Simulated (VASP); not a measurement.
# Mg (P6_3/mmc) in VASP: relaxation of volume and atoms at fixed shape with r2SCAN

Aim: the relaxation of volume and atoms at fixed shape of Mg with r2SCAN.

Everything below comes from runs of VASP 6.6.1. Logs are shortened: lines on timing, memory, paths and dates and some standing lists are left out, and cuts for length are marked.

### 1 The cell of the first run

It takes space group P6_3/mmc (No. 194, hexagonal). Conventional cell: a = 3.209 Å, b = 3.209 Å, c = 5.210 Å, α = 90.00°, β = 90.00°, γ = 120.00°. Within 4.2 Å of Mg (site symmetry -6m2) lie 12 Mg at 3.20 to 3.21 Å.

### 2 Relaxation of volume and atoms at fixed shape, r2SCAN

The input, POSCAR:

```
Mg
1.0
    3.2093000000      0.0000000000      0.0000000000
   -1.6046500000      2.7793353284      0.0000000000
    0.0000000000      0.0000000000      5.2103000000
Mg
2
Direct
    0.3333333333      0.6666666667      0.2500000000
    0.6666666667      0.3333333333      0.7500000000
```

The input, INCAR.step1:

```
SYSTEM = Mg
PREC = Accurate
ENCUT = 660
ISMEAR = 0
SIGMA = 0.05
LREAL = .False.
LASPH = .True.
NELM = 120
GGA = PE
ALGO = Normal
EDIFF = 1E-5
LWAVE = .True.
LCHARG = .False.
GGA_COMPAT = .False.
IBRION = 2
ISIF = 3
EDIFFG = -0.005
NELMIN = 4
NSW = 100
```

The input, INCAR.step2:

```
SYSTEM = Mg
PREC = Accurate
ENCUT = 660
EDIFF = 1E-7
ISMEAR = 0
SIGMA = 0.05
LREAL = .False.
LASPH = .True.
NELM = 120
ALGO = Normal
ISIF = 8
LWAVE = .False.
LCHARG = .False.
METAGGA = R2SCAN
LMIXTAU = .True.
IBRION = 2
NSW = 60
EDIFFG = -0.02
ISTART = 1
GGA_COMPAT = .False.
NELMIN = 4
```

The input, KPOINTS:

```
Automatic mesh
0
Gamma
  8 8 5
  0 0 0
```

Potentials or basis: VASP PAW PBE potentials, release 64 (Mg).

Run with:

```bash
$ cat potpaw_PBE.64/Mg/POTCAR > POTCAR
$ cp INCAR.step1 INCAR
$ mpirun -np 1 vasp_std > vasp.out
$ cp INCAR.step2 INCAR
$ mpirun -np 1 vasp_std > vasp.out
```

OUTCAR:

```text
SYSTEM = Mg
   PREC = Accurate
   ENCUT = 660
   EDIFF = 1E-7
   ISMEAR = 0
   LREAL = .False.
   LASPH = .True.
   NELM = 120
   ISIF = 8
   METAGGA = R2SCAN
   IBRION = 2
   NSW = 60
   EDIFFG = -0.02
   ISTART = 1
   NELMIN = 4

 ion  position               nearest neighbor table
   1  0.333  0.667  0.250-   2 3.20   2 3.20   2 3.20   2 3.20   2 3.20   2 3.20
   2  0.667  0.333  0.750-   1 3.20   1 3.20   1 3.20   1 3.20   1 3.20   1 3.20

  LATTYP: Found a hexagonal cell.
 ALAT       =     3.2093000000
 C/A-ratio  =     1.6235004518

  Lattice vectors:

 A1 = (   3.2093000000,   0.0000000000,   0.0000000000)
 A2 = (  -1.6046500000,   2.7793353284,   0.0000000000)
 A3 = (   0.0000000000,   0.0000000000,   5.2103000000)

Analysis of symmetry for initial positions (statically):
=====================================================================
 Subroutine PRICEL returns:
 Original cell was already a primitive cell.

 Routine SETGRP: Setting up the symmetry group for a
 hexagonal supercell.

 Subroutine GETGRP returns: Found 24 space group operations
 (whereof 12 operations were pure point group operations)
 out of a pool of 24 trial point group operations.

The static configuration has the point symmetry D_3d.
 The point group associated with its full space group is D_6h.

Analysis of symmetry for dynamics (positions and initial velocities):
=====================================================================
 Subroutine PRICEL returns:
 Original cell was already a primitive cell.

 Routine SETGRP: Setting up the symmetry group for a
 hexagonal supercell.

 Subroutine GETGRP returns: Found 24 space group operations
 (whereof 12 operations were pure point group operations)
 out of a pool of 24 trial point group operations.

The dynamic configuration has the point symmetry D_3d.
 The point group associated with its full space group is D_6h.

 Subroutine INISYM returns: Found 24 space group operations
 (whereof 12 operations are pure point group operations),
 and found     1 'primitive' translations

----------------------------------------------------------------------------------------

                                     Primitive cell

  volume of cell :      46.4744

  direct lattice vectors                    reciprocal lattice vectors
     3.209300000  0.000000000  0.000000000     0.311594429  0.179899127  0.000000000
    -1.604650000  2.779335328  0.000000000     0.000000000  0.359798255  0.000000000
     0.000000000  0.000000000  5.210300000     0.000000000  0.000000000  0.191927528

  length of vectors
     3.209300000  3.209300000  5.210300000     0.359798255  0.359798255  0.191927528

  position of ions in fractional coordinates (direct lattice)
     0.333333333  0.666666667  0.250000000
     0.666666667  0.333333333  0.750000000

  ion indices of the primitive-cell ions
   primitive index   ion index
                 1           1
                 2           2

----------------------------------------------------------------------------------------

 KPOINTS: Automatic mesh

Automatic generation of k-mesh.
 Grid dimensions read from file:
 generate k-points for:    8    8    5

 Generating k-lattice:

  Cartesian coordinates                     Fractional coordinates (reciprocal lattice)
     0.038949304  0.022487391  0.000000000     0.125000000 -0.000000000  0.000000000
     0.000000000  0.044974782  0.000000000     0.000000000  0.125000000  0.000000000
     0.000000000  0.000000000  0.038385506     0.000000000  0.000000000  0.200000000

  Length of vectors
     0.044974782  0.044974782  0.038385506

  Shift w.r.t. Gamma in fractional coordinates (k-lattice)
     0.000000000  0.000000000  0.000000000

 Subroutine IBZKPT returns following result:
 ===========================================

 Found     30 irreducible k-points:

 Following reciprocal coordinates:
            Coordinates               Weight
  0.000000  0.000000  0.000000      1.000000
  0.125000  0.000000  0.000000      6.000000
  0.250000  0.000000  0.000000      6.000000
  0.375000  0.000000  0.000000      6.000000
  0.500000  0.000000  0.000000      3.000000
  0.125000  0.125000  0.000000      6.000000
[... 16 lines left out ...]
  0.250000  0.000000  0.400000     12.000000
  0.375000  0.000000  0.400000     12.000000
 [... further k-points ...]
   k-points           NKPTS =     30   k-points in BZ     NKDIM =     30   number of bands    NBANDS=      6
   number of dos      NEDOS =    301   number of ions     NIONS =      2
   total plane-waves  NPLWV =  37632
   dimension x,y,z NGX =    28 NGY =   28 NGZ =   48
   dimension x,y,z NGXF=    56 NGYF=   56 NGZF=   96
   ions per type =               2
   NGX,Y,Z   is equivalent  to a cutoff of  14.50, 14.50, 15.32 a.u.
   NGXF,Y,Z  is equivalent  to a cutoff of  29.01, 29.01, 30.63 a.u.
 SYSTEM =  Mg
   PREC   = accura    normal or accurate (medium, high low for compatibility)
   ISTART =      1    job   : 0-new  1-cont  2-samecut
   ICHARG =      0    charge: 1-file 2-atom 10-const
   ISPIN  =      1    spin polarized calculation?
   LNONCOLLINEAR =      F non collinear calculations
   LSORBIT =      F    spin-orbit coupling
   LASPH  =      T    aspherical Exc in radial PAW
   ENCUT  =  660.0 eV  48.51 Ry    6.96 a.u.   6.72  6.72 10.91*2*pi/ulx,y,z
   NELM   =    120;   NELMIN=  4; NELMDL=  0     # of ELM steps
   EDIFF  = 0.1E-06   stopping-criterion for ELM
   LREAL  =      F    real-space projection
   EDIFFG = -.2E-01   stopping-criterion for IOM
   NSW    =     60    number of steps for IOM
   IBRION =      2    ionic relax: 0-MD 1-quasi-New 2-CG
   NFREE  =      1    steps in history (QN), initial steepest desc. (CG)
   ISIF   =      8    stress and relaxation
   ISYM   =      2    0-nonsym 1-usesym 2-fastsym
   POTIM  = 0.5000    time-step for ionic-motion
   TEBEG  =    0.0;   TEEND  =   0.0 temperature during run
   PSTRESS=    0.0 pullay stress
   NELECT =       4.0000    total number of electrons
   NUPDOWN=      -1.0000    fix difference up-down
   EMIN   =  10.00;   EMAX   =-10.00  energy-range for DOS
   EFERMI =   0.00;   METHOD = LEGACY
   ISMEAR =     0;   SIGMA  =   0.05  broadening in eV -4-tet -1-fermi 0-gaus
   EFERMI_NEDOS =   21; number of points for ismear=-14 and -15
   IALGO  =     38    algorithm
   IMIX   =      4    mixing-type and parameters
     AMIX     =   0.40;   BMIX     =  1.00
     AMIX_MAG =   1.60;   BMIX_MAG =  1.00
  volume/ion in A,a.u.               =      23.24       156.81
  Fermi-wavevector in a.u.,A,eV,Ry     =   0.722809  1.365911  7.108401  0.522453
  Thomas-Fermi vector in A             =   1.812866
   LORBIT       =      0    0 simple, 1 ext, 2 COOP (PROOUT), +10 PAW based schemes
   METAGGA = R2SCAN    functional components
   LHFCALC =     F    Hartree Fock is set to
   AEXX    =    0.0000 exact exchange contribution
   IVDW    =     0    specifies the selected vdW correction
   LEPSILON=     F    determine dielectric tensor
   LRPA    =     F    only Hartree local field effects (RPA)
 conjugate gradient relaxation of ions
 non-spin polarized calculation
 Gauss-broadening in eV      SIGMA  =   0.05
  energy-cutoff  :      660.00
  volume of cell :       46.47
 maximum number of plane-waves:      1809
 NGX is ok and might be reduce to    28

--------------------------------------- Ionic step        1  -------------------------------------------

 number of electron       4.0000000 magnetization

 Free energy of the ion-electron system (eV)
  ---------------------------------------------------
  ext. energy  EPLUGINS =         0.00000000
  ---------------------------------------------------
  free energy    TOTEN  =        -8.31451665 eV

  energy without entropy =       -8.31312426  energy(sigma->0) =       -8.31382046

------------------------ aborting loop because EDIFF is reached ----------------------------------------

  FORCE on cell =-STRESS in cart. coord.  units (eV):
  Direction    XX          YY          ZZ          XY          YZ          ZX
  --------------------------------------------------------------------------------------
  -------------------------------------------------------------------------------------
  Total       -0.3997463     -0.3997463     -0.3564682      0.0000000      0.0000000      0.0000000
  in kB      -13.7810093    -13.7810093    -12.2890222      0.0000000      0.0000000      0.0000000
  external PRESSURE =     -13.2836803 kB  Pullay stress =       0.0000000 kB
[... 57 lines left out ...]
  energy  without entropy=       -8.3200100982  energy(sigma->0) =       -8.32058590

--------------------------------------- Ionic step        3  -------------------------------------------

 number of electron       4.0000000 magnetization

 Free energy of the ion-electron system (eV)
  ---------------------------------------------------
  ext. energy  EPLUGINS =         0.00000000
  ---------------------------------------------------
  free energy    TOTEN  =        -8.32147347 eV

  energy without entropy =       -8.32035840  energy(sigma->0) =       -8.32091593

 E-fermi :   2.7772     XC(G=0):  -9.1136

 val. band max:        2.6959963984   @ k =   0.2500   0.2500   0.2000
 cond. band min:       2.7818347222   @ k =   0.2500   0.0000   0.0000
 fundamental gap:      0.0858383238
 Fermi energy:         2.7771731372

 k-point     1 :       0.0000    0.0000    0.0000
  band No.  band energies     occupation
      1      -4.7252      2.00000
      2       0.8176      2.00000
      3       1.5747      2.00000
      4      14.6029      0.00000
      5      14.6029      0.00000
      6      14.8081      0.00000

 k-point     2 :       0.1250    0.0000    0.0000
  band No.  band energies     occupation
      1      -4.3930      2.00000
      2       1.1243      2.00000
      3       1.8888      2.00000
      4      10.7908      0.00000
      5      12.7725      0.00000
      6      13.5296      0.00000
[... 190 lines left out ...]
 k-point    24 :       0.3750    0.0000    0.4000
  band No.  band energies     occupation
      1      -0.8444      2.00000
      2       0.3004      2.00000
      3       4.2696      0.00000
      4       5.3726      0.00000
      5       9.2985      0.00000
      6      11.3652      0.00000

 [... further k-points ...]

------------------------ aborting loop because EDIFF is reached ----------------------------------------

  FORCE on cell =-STRESS in cart. coord.  units (eV):
  Direction    XX          YY          ZZ          XY          YZ          ZX
  --------------------------------------------------------------------------------------
  -------------------------------------------------------------------------------------
  Total       -0.0173156     -0.0173156      0.0197821     -0.0000000      0.0000000      0.0000000
  in kB       -0.6181348     -0.6181348      0.7061837     -0.0000000      0.0000000      0.0000000
  external PRESSURE =      -0.1766953 kB  Pullay stress =       0.0000000 kB
[... 17 lines left out ...]
  FREE ENERGIE OF THE ION-ELECTRON SYSTEM (eV)
  ---------------------------------------------------
  free  energy   TOTEN  =        -8.3214734668 eV

  energy  without entropy=       -8.3203583997  energy(sigma->0) =       -8.32091593

 reached required accuracy - stopping structural energy minimisation
```

It took 3.2 min on 1 thread of Intel Xeon 8481C, shared host; peak memory 0.2 GiB.

Results:

- Free energy: -8.3215 eV
- Relaxed volume: 22.44 Å³/atom
- Relaxed cell: a = 3.172 Å, b = 3.172 Å, c = 5.150 Å, α = 90.00°, β = 90.00°, γ = 120.00°
- Space group after relaxing (to 0.1 Å): P6_3/mmc (No. 194)
- Energy gained by relaxing: 3.5 meV/atom
- Ionic steps: 3
- Pressure after relaxing: 0.0 GPa
- Band gap on the k mesh: zero (bands 2 and 3 overlap by 2.23 eV)

Step by step:
```
step  energy change (eV)  largest force (eV/Å)  pressure (GPa)  volume (Å³)
   1              0.0000                0.0000           -1.33        46.47
   2             -0.0066                0.0000           -0.29        45.19
   3             -0.0070                0.0000           -0.02        44.88
```

Final structure:
```
Mg
1.0
     3.17220    0.00000    0.00000
    -1.58610    2.74721    0.00000
     0.00000    0.00000    5.15007
Mg
2
Direct
  0.33333 0.66667 0.25000
  0.66667 0.33333 0.75000
```

Caveat: the PAW data sets were made with another functional, which shifts forces and pressure a little.

The gap in the log of VASP goes by the Fermi energy; the results here count the filled bands.